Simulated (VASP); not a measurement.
Write the native input for VASP 6.6.1 that does the following.

```
Task                   : single point
Functional             : PBE
Potentials or basis    : VASP PAW PBE potentials, release 64 (As)
Cutoff                 : 520 eV
k mesh                 : 4 × 6 × 1
Occupations            : gaussian, width 0.01 eV
Spin                   : no spin polarisation
Dipole correction      : yes
Further INCAR settings : ALGO = Normal; EDIFF = 1e-06; NBANDS = 18
```

The structure of As lies in POSCAR:

```
As
1.0
    4.8073450689      0.0000000000      0.0000000000
    0.0000000000      3.6338990999      0.0000000000
    0.0000000000      0.0000000000     28.2703730404
As
4
Direct
    0.0760356344      0.0000000000      0.3777315096
    0.4239643656      0.5000000000      0.3777315096
    0.5760356344      0.5000000000      0.2943501772
    0.9239643656      0.0000000000      0.2943501772
```

The input as run:

INCAR

```
SYSTEM = As
  ALGO = Normal
  DIPOL = 0.5 0.5 0.336
  EDIFF = 1E-6
  ENCUT = 520
  GGA = PE
  IDIPOL = 3
  ISIF = 2
  ISMEAR = 0
  LASPH = .TRUE.
  LCHARG = .FALSE.
  LDIPOL = .TRUE.
  LREAL = .FALSE.
  LWAVE = .FALSE.
  NBANDS = 18
  NELM = 80
  PREC = Accurate
  SIGMA = 0.01
```

KPOINTS

```
k-points
0
G
  4 6 1
  0 0 0
```

Potentials or basis: VASP PAW PBE potentials, release 64 (As).

Launch:

```sh
$ cat potpaw_PBE.64/As/POTCAR > POTCAR
$ mpirun -np 1 vasp_std > vasp.out
```

It gave:

```yaml
Largest_force: 0.405 eV/Å
Band_gap_on_the_k_mesh: 0.91 eV
```

Run time: 99 s on 1 thread of AMD EPYC 7R13 Processor (Zen 3), on a shared host, peak memory 0.47 GiB.
